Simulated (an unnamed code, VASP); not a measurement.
One calculation of BeZn2Se3, two programs

```
Be Zn Se
1.0
     4.64023    0.00000    0.00000
    -2.32012    4.01856    0.00000
     0.00000    0.00000    7.73229
Be Zn Se
1 2 3
Direct
  0.00000 0.00000 0.00000
  0.00000 0.00000 0.22925
  0.00000 0.00000 0.77075
  0.33333 0.66667 0.00000
  0.66667 0.33333 0.00000
  0.00000 0.00000 0.50000
```

Alike in both runs: task relaxation of cell and atoms; functional PBE; k mesh 6 × 6 × 2; occupations gaussian, width 0.1 eV; no spin polarisation.

|  | VASP | unnamed code |
| --- | --- | --- |
| version | VASP 6.6.1 | unnamed code |
| potentials or method | VASP PAW PBE potentials, release 64 (Be, Zn, Se), cutoff 600 eV | scalar-relativistic, plane waves, PAW |
| valence electrons in the cell | 44 | 74 |

|  | VASP | unnamed code | unnamed code less VASP |
| --- | --- | --- | --- |
| gap on the k mesh at the Fermi level, each at its own relaxed structure (eV) | none | none | - |
| relaxed volume (Å³/atom) | 28.66 | 28.54 | -0.119 |
| relaxed cell length with the largest relative difference (Å) | 9.001 | 8.971 | -0.0303 |

A gap of «none» marks a metal or a gap that the smearing closes. VASP's potentials hold 44 valence electrons a cell and the unnamed code's 74, so a difference there can come from the potentials and not from the codes.

The k mesh is coarse, so the values compare programs but aren't converged. Noted on VASP's run: the volume moved by over 15 %.

Cost of the runs:

|  | VASP | unnamed code |
| --- | --- | --- |
| wall time | not given | 50 s |
| run on | 1 core | 1 thread |
| processor | Intel Xeon 6975P-C (Granite Rapids) | Intel Xeon at 2.7 GHz |
| launch command | `mpirun -np 1 vasp_std > vasp.out` | `dft run input.yaml --threads 1 --pin off --max-ram 2560MiB --backend cpu --events-out ev --progress --plain --runs-dir out` |

Each run was timed once on a shared host, so it is rough. The unnamed code's time covers its whole relaxation, of 7 steps. The unnamed code was a development build.
